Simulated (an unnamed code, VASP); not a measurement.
**HgTe: VASP beside the unnamed code**

```
Hg Te
1.0
     0.00000    3.24436    3.24436
     3.24436    0.00000    3.24436
     3.24436    3.24436    0.00000
Hg Te
1 1
Direct
  0.00000 0.00000 0.00000
  0.25000 0.25000 0.25000
```

Alike in both runs: functional PBEsol; k mesh 10 × 10 × 10; occupations gaussian, width 0.01 eV; non-collinear spin, spin-orbit coupling.

The unnamed code relaxed the structure, and its values are those at the end. VASP's run is a single point on that final structure, the one shown.

```csv
,VASP,unnamed code
version,VASP 6.6.1,unnamed code
potentials or method,"VASP PAW PBE potentials, release 64 (Hg, Te)","plane waves, PAW"
plane-wave cutoff (eV),500,420
valence electrons in the cell,18,36
```

|  | VASP | unnamed code | unnamed code less VASP |
| --- | --- | --- | --- |
| pressure (GPa) | 0.3 | 0.0 | -0.28 |

VASP's potentials were made for PBE, not for PBEsol. With one functional, cell and mesh, what is left measures potentials, basis and numerics. VASP's potentials hold 18 valence electrons a cell and the unnamed code's 36, so a difference there can come from the potentials and not from the codes.

How long it took:

|  | VASP | unnamed code |
| --- | --- | --- |
| wall time | not given | 38 s |
| run on | 1 core | 4 threads |
| processor | virtual AMD Turin | Arm Neoverse V1 |
| launch command | `mpirun -np 1 vasp_ncl > vasp.out` | `dft run input.yaml --threads 4 --pin off --max-ram 12288MiB --backend cpu --events-out ev --progress --plain --runs-dir out` |

Each run was timed once on a shared host, so it is rough. The unnamed code's time covers its whole relaxation, of 4 steps. The unnamed code was a development build.
